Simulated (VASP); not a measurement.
# Al2Zn (P-3m1) in VASP: further runs

Al2Zn is run at these levels: LDA; tasks: single point.

Everything below comes from runs of VASP 6.6.1. Logs are shortened: lines on timing, memory, paths and dates and some standing lists are left out, and cuts for length are marked.

### 1 The cell of the first run

Symmetry: P-3m1, No. 164, trigonal system. The conventional cell has a = 2.984 Å, b = 2.984 Å, c = 5.883 Å, α = 90.00°, β = 90.00°, γ = 120.00°. Al (site symmetry 3m) has 3 Zn at 2.53 Å and 9 Al at 2.77 to 2.98 Å within 3.3 Å. Zn (site symmetry -3m) has 6 Al at 2.53 Å and 6 Zn at 2.98 Å within 3.3 Å.

### 2 Single point, LDA

File INCAR:

```
SYSTEM = Al2Zn
  ALGO = Fast
  EDIFF = 1E-6
  ENCUT = 520
  ISIF = 2
  ISMEAR = 0
  LASPH = .TRUE.
  LCHARG = .TRUE.
  LELF = .TRUE.
  LREAL = .FALSE.
  LVHAR = .TRUE.
  LWAVE = .FALSE.
  NBANDS = 16
  NELM = 100
  PREC = Accurate
  SIGMA = 0.15
```

File KPOINTS:

```
k-points
0
G
  18 18 6
  0 0 0
```

File POSCAR:

```
Al2Zn
1.0
    2.9838167972      0.0000000000      0.0000000000
   -1.4919083986      2.5840611466      0.0000000000
    0.0000000000      0.0000000000      5.8825948156
Al Zn
2 1
Direct
    0.3333333333      0.6666666667      0.3160186955
    0.6666666667      0.3333333333      0.6839813045
    0.0000000000      0.0000000000      0.0000000000
```

Potentials or basis: VASP PAW LDA potentials, release 64 (Al, Zn).

Command:

```bash
$ cat potpaw_LDA.64/Al/POTCAR potpaw_LDA.64/Zn/POTCAR > POTCAR
$ mpirun -np 1 vasp_std > vasp.out
```

OUTCAR:

```text
SYSTEM = Al2Zn
   EDIFF = 1E-6
   ENCUT = 520
   ISIF = 2
   ISMEAR = 0
   LASPH = .TRUE.
   LREAL = .FALSE.
   NELM = 100
   PREC = Accurate

 ion  position               nearest neighbor table
   1  0.333  0.667  0.316-   3 2.53   3 2.53   3 2.53   2 2.77   2 2.77   2 2.77
   2  0.667  0.333  0.684-   3 2.53   3 2.53   3 2.53   1 2.77   1 2.77   1 2.77
   3  0.000  0.000  0.000-   1 2.53   2 2.53   1 2.53   2 2.53   2 2.53   1 2.53

  LATTYP: Found a hexagonal cell.
 ALAT       =     2.9838167972
 C/A-ratio  =     1.9715000000

  Lattice vectors:

 A1 = (   2.9838167972,   0.0000000000,   0.0000000000)
 A2 = (  -1.4919083986,   2.5840611466,   0.0000000000)
 A3 = (   0.0000000000,   0.0000000000,   5.8825948156)

Analysis of symmetry for initial positions (statically):
=====================================================================
 Subroutine PRICEL returns:
 Original cell was already a primitive cell.

 Routine SETGRP: Setting up the symmetry group for a
 hexagonal supercell.

 Subroutine GETGRP returns: Found 12 space group operations
 (whereof 12 operations were pure point group operations)
 out of a pool of 24 trial point group operations.

The static configuration has the point symmetry D_3d.

Analysis of symmetry for dynamics (positions and initial velocities):
=====================================================================
 Subroutine PRICEL returns:
 Original cell was already a primitive cell.

 Routine SETGRP: Setting up the symmetry group for a
 hexagonal supercell.

 Subroutine GETGRP returns: Found 12 space group operations
 (whereof 12 operations were pure point group operations)
 out of a pool of 24 trial point group operations.

The dynamic configuration has the point symmetry D_3d.

 Subroutine INISYM returns: Found 12 space group operations
 (whereof 12 operations are pure point group operations),
 and found     1 'primitive' translations

----------------------------------------------------------------------------------------

                                     Primitive cell

  volume of cell :      45.3570

  direct lattice vectors                    reciprocal lattice vectors
     2.983816797  0.000000000  0.000000000     0.335141219  0.193493873  0.000000000
    -1.491908399  2.584061147  0.000000000     0.000000000  0.386987747  0.000000000
     0.000000000  0.000000000  5.882594816     0.000000000  0.000000000  0.169993010

  length of vectors
     2.983816797  2.983816797  5.882594816     0.386987747  0.386987747  0.169993010

  position of ions in fractional coordinates (direct lattice)
     0.333333333  0.666666667  0.316018695
     0.666666667  0.333333333  0.683981305
     0.000000000  0.000000000  0.000000000

  ion indices of the primitive-cell ions
   primitive index   ion index
                 1           1
                 2           2
                 3           3

----------------------------------------------------------------------------------------

 KPOINTS: k-points

Automatic generation of k-mesh.
 Grid dimensions read from file:
 generate k-points for:   18   18    6

 Generating k-lattice:

  Cartesian coordinates                     Fractional coordinates (reciprocal lattice)
     0.018618957  0.010749660  0.000000000     0.055555556  0.000000000  0.000000000
     0.000000000  0.021499319  0.000000000     0.000000000  0.055555556  0.000000000
     0.000000000  0.000000000  0.028332168     0.000000000  0.000000000  0.166666667

  Length of vectors
     0.021499319  0.021499319  0.028332168

  Shift w.r.t. Gamma in fractional coordinates (k-lattice)
     0.000000000  0.000000000  0.000000000

 Subroutine IBZKPT returns following result:
 ===========================================

 Found    202 irreducible k-points:

 Following reciprocal coordinates:
            Coordinates               Weight
  0.000000  0.000000  0.000000      1.000000
  0.055556  0.000000  0.000000      6.000000
  0.111111  0.000000  0.000000      6.000000
  0.166667  0.000000  0.000000      6.000000
  0.222222  0.000000  0.000000      6.000000
  0.277778  0.000000  0.000000      6.000000
[... 16 lines left out ...]
  0.333333  0.111111  0.000000     12.000000
  0.388889  0.111111  0.000000     12.000000
 [... further k-points ...]
   k-points           NKPTS =    202   k-points in BZ     NKDIM =    202   number of bands    NBANDS=     16
   number of dos      NEDOS =    301   number of ions     NIONS =      3
   total plane-waves  NPLWV =  27648
   dimension x,y,z NGX =    24 NGY =   24 NGZ =   48
   dimension x,y,z NGXF=    48 NGYF=   48 NGZF=   96
   ions per type =               2   1
   NGX,Y,Z   is equivalent  to a cutoff of  13.37, 13.37, 13.57 a.u.
   NGXF,Y,Z  is equivalent  to a cutoff of  26.74, 26.74, 27.13 a.u.
 SYSTEM =  Al2Zn
   PREC   = accura    normal or accurate (medium, high low for compatibility)
   ISTART =      0    job   : 0-new  1-cont  2-samecut
   ICHARG =      2    charge: 1-file 2-atom 10-const
   ISPIN  =      1    spin polarized calculation?
   LNONCOLLINEAR =      F non collinear calculations
   LSORBIT =      F    spin-orbit coupling
   LASPH  =      T    aspherical Exc in radial PAW
   ENCUT  =  520.0 eV  38.22 Ry    6.18 a.u.   5.55  5.55 10.94*2*pi/ulx,y,z
   NELM   =    100;   NELMIN=  2; NELMDL= -5     # of ELM steps
   EDIFF  = 0.1E-05   stopping-criterion for ELM
   LREAL  =      F    real-space projection
   EDIFFG = 0.1E-04   stopping-criterion for IOM
   NSW    =      0    number of steps for IOM
   IBRION =     -1    ionic relax: 0-MD 1-quasi-New 2-CG
   NFREE  =      0    steps in history (QN), initial steepest desc. (CG)
   ISIF   =      2    stress and relaxation
   ISYM   =      2    0-nonsym 1-usesym 2-fastsym
   POTIM  = 0.5000    time-step for ionic-motion
   TEBEG  =    0.0;   TEEND  =   0.0 temperature during run
   PSTRESS=    0.0 pullay stress
   NELECT =      18.0000    total number of electrons
   NUPDOWN=      -1.0000    fix difference up-down
   EMIN   =  10.00;   EMAX   =-10.00  energy-range for DOS
   EFERMI =   0.00;   METHOD = LEGACY
   ISMEAR =     0;   SIGMA  =   0.15  broadening in eV -4-tet -1-fermi 0-gaus
   EFERMI_NEDOS =   21; number of points for ismear=-14 and -15
   IALGO  =     68    algorithm
   IMIX   =      4    mixing-type and parameters
     AMIX     =   0.40;   BMIX     =  1.00
     AMIX_MAG =   1.60;   BMIX_MAG =  1.00
  volume/ion in A,a.u.               =      15.12       102.03
  Fermi-wavevector in a.u.,A,eV,Ry     =   1.203052  2.273438 19.692174  1.447334
  Thomas-Fermi vector in A             =   2.338816
   LORBIT       =      0    0 simple, 1 ext, 2 COOP (PROOUT), +10 PAW based schemes
   GGA     = CA    functional components
   LHFCALC =     F    Hartree Fock is set to
   AEXX    =    0.0000 exact exchange contribution
   IVDW    =     0    specifies the selected vdW correction
   LEPSILON=     F    determine dielectric tensor
   LRPA    =     F    only Hartree local field effects (RPA)
 non-spin polarized calculation
 RMM-DIIS sequential band-by-band and
 Gauss-broadening in eV      SIGMA  =   0.15
  energy-cutoff  :      520.00
  volume of cell :       45.36
 maximum number of plane-waves:      1257
 NGX is ok and might be reduce to    24

 number of electron      17.9999987 magnetization

 Free energy of the ion-electron system (eV)
  ---------------------------------------------------
  ext. energy  EPLUGINS =         0.00000000
  ---------------------------------------------------
  free energy    TOTEN  =       -10.04383695 eV

  energy without entropy =      -10.03385684  energy(sigma->0) =      -10.03884689

 E-fermi :   6.9345     XC(G=0): -11.0650

 val. band max:        6.9320231088   @ k =   0.4444   0.1111   0.1667
 cond. band min:       6.9364948353   @ k =   0.3333   0.2222   0.5000
 fundamental gap:      0.0044717264
 Fermi energy:         6.9345025115

 k-point     1 :       0.0000    0.0000    0.0000
  band No.  band energies     occupation
      1      -4.5183      2.00000
      2      -1.6887      2.00000
      3      -1.2575      2.00000
      4      -1.2575      2.00000
      5      -1.0832      2.00000
      6      -1.0832      2.00000
[... 8 lines left out ...]
     15      19.1170      0.00000
     16      19.1233      0.00000

 k-point     2 :       0.0556    0.0000    0.0000
  band No.  band energies     occupation
      1      -4.4495      2.00000
      2      -1.6655      2.00000
      3      -1.2723      2.00000
      4      -1.2462      2.00000
      5      -1.1354      2.00000
      6      -1.0849      2.00000
[... 8 lines left out ...]
     15      17.9656      0.00000
     16      18.4929      0.00000

 k-point     3 :       0.1111    0.0000    0.0000
  band No.  band energies     occupation
      1      -4.2440      2.00000
      2      -1.6035      2.00000
      3      -1.3272      2.00000
      4      -1.2148      2.00000
      5      -1.2145      2.00000
      6      -1.0885      2.00000
[... 8 lines left out ...]
     15      17.2911      0.00000
     16      17.4255      0.00000

 k-point     4 :       0.1667    0.0000    0.0000
  band No.  band energies     occupation
      1      -3.9050      2.00000
      2      -1.5315      2.00000
      3      -1.4115      2.00000
      4      -1.2540      2.00000
      5      -1.1751      2.00000
      6      -1.0848      2.00000
[... 8 lines left out ...]
     15      16.0229      0.00000
     16      16.8997      0.00000

 k-point     5 :       0.2222    0.0000    0.0000
  band No.  band energies     occupation
      1      -3.4398      2.00000
      2      -1.5399      2.00000
      3      -1.4404      2.00000
      4      -1.2414      2.00000
      5      -1.1564      2.00000
      6      -1.0489      2.00000
[... 8 lines left out ...]
     15      15.4483      0.00000
     16      16.3409      0.00000

 k-point     6 :       0.2778    0.0000    0.0000
  band No.  band energies     occupation
      1      -2.8682      2.00000
      2      -1.6059      2.00000
      3      -1.4508      2.00000
      4      -1.1619      2.00000
      5      -1.1530      2.00000
      6      -0.9836      2.00000
[... 8 lines left out ...]
     15      15.2994      0.00000
     16      15.8738      0.00000

 k-point     7 :       0.3333    0.0000    0.0000
  band No.  band energies     occupation
      1      -2.2577      2.00000
      2      -1.6522      2.00000
      3      -1.4705      2.00000
      4      -1.1735      2.00000
      5      -0.9768      2.00000
      6      -0.9141      2.00000
[... 8 lines left out ...]
     15      15.5087      0.00000
     16      15.5582      0.00000

 k-point     8 :       0.3889    0.0000    0.0000
  band No.  band energies     occupation
      1      -1.8617      2.00000
      2      -1.6307      2.00000
      3      -1.4489      2.00000
      4      -1.1843      2.00000
      5      -0.8547      2.00000
      6      -0.5621      2.00000
[... 8 lines left out ...]
     15      15.2814      0.00000
     16      15.4932      0.00000

 k-point     9 :       0.4444    0.0000    0.0000
  band No.  band energies     occupation
      1      -1.8077      2.00000
      2      -1.5938      2.00000
      3      -1.3619      2.00000
      4      -1.1918      2.00000
      5      -0.8149      2.00000
      6       0.2372      2.00000
[... 8 lines left out ...]
     15      15.1040      0.00000
     16      16.1234      0.00000
[... 172 lines left out ...]
 k-point    19 :       0.1111    0.1111    0.0000
  band No.  band energies     occupation
      1      -3.7036      2.00000
      2      -1.4792      2.00000
      3      -1.4629      2.00000
      4      -1.2842      2.00000
      5      -1.1575      2.00000
      6      -1.0663      2.00000
[... 8 lines left out ...]
     15      15.1911      0.00000
     16      15.6018      0.00000

 k-point    20 :       0.1667    0.1111    0.0000
  band No.  band energies     occupation
      1      -3.2433      2.00000
      2      -1.5378      2.00000
      3      -1.4136      2.00000
      4      -1.3038      2.00000
      5      -1.1608      2.00000
      6      -0.9975      2.00000
[... 8 lines left out ...]
     15      14.4372      0.00000
     16      14.8158      0.00000

 k-point    21 :       0.2222    0.1111    0.0000
  band No.  band energies     occupation
      1      -2.6811      2.00000
      2      -1.5998      2.00000
      3      -1.4107      2.00000
      4      -1.2560      2.00000
      5      -1.1719      2.00000
      6      -0.8975      2.00000
[... 8 lines left out ...]
     15      14.0556      0.00000
     16      14.9444      0.00000

 k-point    22 :       0.2778    0.1111    0.0000
  band No.  band energies     occupation
      1      -2.0938      2.00000
      2      -1.6393      2.00000
      3      -1.4338      2.00000
      4      -1.2180      2.00000
      5      -1.1208      2.00000
      6      -0.7376      2.00000
[... 8 lines left out ...]
     15      14.5091      0.00000
     16      15.4621      0.00000

 k-point    23 :       0.3333    0.1111    0.0000
  band No.  band energies     occupation
      1      -1.7665      2.00000
      2      -1.5917      2.00000
      3      -1.4203      2.00000
      4      -1.2289      2.00000
      5      -0.9988      2.00000
      6      -0.3391      2.00000
[... 8 lines left out ...]
     15      15.0785      0.00000
     16      16.0762      0.00000

 k-point    24 :       0.3889    0.1111    0.0000
  band No.  band energies     occupation
      1      -1.7494      2.00000
      2      -1.5435      2.00000
      3      -1.3434      2.00000
      4      -1.2397      2.00000
      5      -0.9193      2.00000
      6       0.4594      2.00000
[... 8 lines left out ...]
     15      15.3858      0.00000
     16      16.7500      0.00000

 [... further k-points ...]

------------------------ aborting loop because EDIFF is reached ----------------------------------------

  FORCE on cell =-STRESS in cart. coord.  units (eV):
  Direction    XX          YY          ZZ          XY          YZ          ZX
  --------------------------------------------------------------------------------------
  -------------------------------------------------------------------------------------
  Total        0.4872785      0.4872785      2.3477981      0.0000000      0.0000000     -0.0000000
  in kB       17.2124986     17.2124986     82.9330161      0.0000000      0.0000000     -0.0000000
  external PRESSURE =      39.1193377 kB  Pullay stress =       0.0000000 kB

 VOLUME and BASIS-vectors are now :
 -----------------------------------------------------------------------------
  energy-cutoff  :      520.00
  volume of cell :       45.36
      direct lattice vectors                 reciprocal lattice vectors
     2.983816797  0.000000000  0.000000000     0.335141219  0.193493873  0.000000000
    -1.491908399  2.584061147  0.000000000     0.000000000  0.386987747  0.000000000
     0.000000000  0.000000000  5.882594816     0.000000000  0.000000000  0.169993010

 POSITION                                       TOTAL-FORCE (eV/Angst)
 -----------------------------------------------------------------------------------
     -0.00000      1.72271      1.85901        -0.000000      0.000000      0.726076
      1.49191      0.86135      4.02358         0.000000     -0.000000     -0.726076
      0.00000      0.00000      0.00000         0.000000      0.000000      0.000000
 -----------------------------------------------------------------------------------
    total drift:                               -0.000000      0.000000     -0.000000

  FREE ENERGIE OF THE ION-ELECTRON SYSTEM (eV)
  ---------------------------------------------------
  free  energy   TOTEN  =       -10.0438369522 eV

  energy  without entropy=      -10.0338568359  energy(sigma->0) =      -10.03884689
```

It took 63 s on 1 thread of Intel Xeon 8481C, shared host; peak memory 0.26 GiB.

Results:

| Item | Value |
| --- | --- |
| Free energy | -10.0438 eV |
| Pressure | 3.9 GPa |
| Largest force | 0.726 eV/Å |
| Band gap on the k mesh | zero (bands 9 and 10 overlap by 7.31 eV) |

Forces in eV/Å, atoms in the order of the input:
```
Al   0.000  0.000  0.726
Al   0.000  0.000 -0.726
Zn   0.000  0.000  0.000
```

Stress tensor (GPa, compression positive):
```
1.72 0.00 0.00
0.00 1.72 0.00
0.00 0.00 8.29
```

Caveat: the stress differs along the axes, from 2 to 8 GPa.

### 3 Single point, LDA

File INCAR:

```
SYSTEM = Al2Zn
PREC     = Accurate       ! precision mode
ENCUT    = 500            ! plane-wave cutoff, eV
EDIFF    = 1E-6           ! SCF threshold, eV
ISMEAR   = 1              ! smearing method
SIGMA    = 0.15           ! smearing width, eV
LREAL    = .False.        ! projectors in reciprocal space
LASPH    = .True.         ! aspherical terms in the spheres
NELM     = 120            ! most SCF steps
ALGO     = Normal         ! electronic algorithm
ISIF     = 2              ! what is computed and relaxed
LWAVE    = .False.        ! write WAVECAR
LCHARG   = .True.         ! write CHGCAR
LELF     = .True.         ! ELF
LVHAR    = .True.       
NBANDS   = 16             ! bands
GGA_COMPAT= .False.
```

File KPOINTS:

```
Automatic mesh
0
Gamma
  18 18 6
  0 0 0
```

File POSCAR:

```
Al2Zn
1.0
    2.6567618086      0.0000000000      0.0000000000
   -1.3283809043      2.3008232180      0.0000000000
    0.0000000000      0.0000000000      7.4200700552
Al Zn
2 1
Direct
    0.3333333333      0.6666666667      0.3404251349
    0.6666666667      0.3333333333      0.6595748651
    0.0000000000      0.0000000000      0.0000000000
```

Potentials or basis: VASP PAW LDA potentials, release 64 (Al, Zn).

Command:

```bash
$ cat potpaw_LDA.64/Al/POTCAR potpaw_LDA.64/Zn/POTCAR > POTCAR
$ mpirun -np 1 vasp_std > vasp.out
```

Wall time 2.7 min (1 thread of Intel Xeon 8481C, shared host); peak memory 0.24 GiB.

The run converged. Its results:

```
Free energy            : -10.0297 eV
Pressure               : 2.8 GPa
Largest force          : 0.440 eV/Å
Band gap on the k mesh : zero (bands 9 and 10 overlap by 2.79 eV)
```

Forces on the atoms (eV/Å):
```
Al   0.000  0.000 -0.440
Al   0.000  0.000  0.440
Zn   0.000  0.000  0.000
```

Stress tensor (GPa, compression positive):
```
 6.19  0.00  0.00
 0.00  6.19  0.00
 0.00  0.00 -4.11
```

Levels at points of the mesh, in eV from the Fermi level:
```
           k point  band 7  band 8  band 9  band 10  band 11  band 12
(0.00, 0.00, 0.00)   -7.30   -7.30   -0.54    -0.35    11.76    11.85
(0.50, 0.00, 0.00)   -4.53   -2.33   -1.62    -1.08    -0.37     5.22
(0.00, 0.00, 0.50)   -7.30   -5.05   -4.93     4.82     5.71    13.56
(0.50, 0.00, 0.50)   -4.19   -3.12   -2.59     1.31     1.69     1.89
```

Caveat: the stress differs along the axes, from -4 to 6 GPa.
